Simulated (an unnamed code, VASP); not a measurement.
## Zr in VASP and in the unnamed code

INCAR

```
SYSTEM = Zr
  PREC = Accurate
  ENCUT = 520
  EDIFF = 1E-6
  ISMEAR = 0
  SIGMA = 0.15
  LREAL = .False.
  LASPH = .True.
  NELM = 100
  ALGO = Normal
  ISIF = 2
  LWAVE = .False.
  LCHARG = .False.
  GGA = PS
  NBANDS = 12
```

File KPOINTS:

```
regular mesh
0
Gamma
  18 18 18
  0 0 0
```

File POSCAR:

```
Zr
1.0
    0.0000000000      2.3452000000      2.0746000000
    2.3452000000      0.0000000000      2.0746000000
    2.3452000000      2.3452000000      0.0000000000
Zr
1
Direct
    0.0000000000      0.0000000000      0.0000000000
```

Input for the unnamed code:

```yaml
crystal:
  lattice:
    - [0.0, 2.3452, 2.0746]
    - [2.3452, 0.0, 2.0746]
    - [2.3452, 2.3452, 0.0]
  atoms:
    - { symbol: Zr, position: [0.0, 0.0, 0.0] }
basis:
  ecutwfc: 420
kpoints:
  mp_grid: { grid: [18, 18, 18] }
hamiltonian:
  xc: pbesol
scf:
  occupations: { method: gaussian, width: 0.15 }
output:
  forces: true
  stress: true
  eigenvalues: true
```

Change from the starting cell: strain +0.040 along x and y, -0.080 along z, atoms carried along.

Alike in both runs: task single point; functional PBEsol; k mesh 18 × 18 × 18; occupations gaussian, width 0.15 eV; no spin polarisation.

|  | VASP | unnamed code |
| --- | --- | --- |
| version | VASP 6.6.1 | unnamed code |
| potentials or method | VASP PAW PBE potentials, release 64 (Zr_sv) | scalar-relativistic, plane waves, PAW |
| plane-wave cutoff (eV) | 520 | 420 |
| valence electrons in the cell | 12 | 12 |

|  | VASP | unnamed code | unnamed code less VASP |
| --- | --- | --- | --- |
| gap on the k mesh at the Fermi level (eV) | none | none | - |
| pressure (GPa) | -2.6 | -2.6 | -0.06 |
| traceless stress, the component that is largest in VASP (GPa) | 1.71 | 1.70 | -0.007 |

VASP's potentials were made for PBE, not for PBEsol. A gap of «none» marks a metal or a gap that the smearing closes. The functional is the same, so the differences come from potentials, cutoffs and numerics.
